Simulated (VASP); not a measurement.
The system is Y.

```
Y
1.0
     2.02000    2.02000    2.02000
    -2.02000    2.02000    2.02000
    -2.02000   -2.02000    2.02000
Y
1
Cartesian
  0.0000 0.0000 0.0000
```

This isn't the form of Y at room conditions, which is hcp.

* Program: VASP 6.6.1
* Task: relaxation of cell and atoms
* Functional: PBEsol
* Potentials or basis: VASP PAW PBE potentials, release 64 (Y_sv)
* Cutoff: 500 eV
* k mesh: 9 × 9 × 9
* Occupations: fermi-dirac, width 0.05 eV
* Spin: no spin polarisation

At the start: pressure -2.0 GPa; volume 32.97 Å³/atom.

Q: How do energy, volume and symmetry change on relaxing?

A: Over 3 steps the energy falls by 11.0 meV/atom and the volume is 31.24 Å³/atom (-5.2 %); space group Im-3m (No. 229, to 0.1 Å) before and after.

Step by step:
| step | energy change (eV) | largest force (eV/Å) | pressure (GPa) | volume (Å³) |
| --- | --- | --- | --- | --- |
| 1 | 0.0000 | 0.0000 | -1.96 | 32.97 |
| 2 | -0.0109 | 0.0000 | 0.21 | 31.08 |
| 3 | -0.0110 | 0.0000 | 0.00 | 31.24 |

Final structure:
```
Y
1.0
     1.98402    1.98402    1.98402
    -1.98402    1.98402    1.98402
    -1.98402   -1.98402    1.98402
Y
1
Direct
  0.00000 0.00000 0.00000
```

Caveat: the PAW data sets were made with another functional, which shifts forces and pressure a little.

Cost: the PBEsol cell relaxation behind this took 31 s on one MPI rank of Intel Xeon 8481C. The command was `mpirun -np 1 vasp_std > vasp.out`. The host was shared with other jobs, which can slow a run.
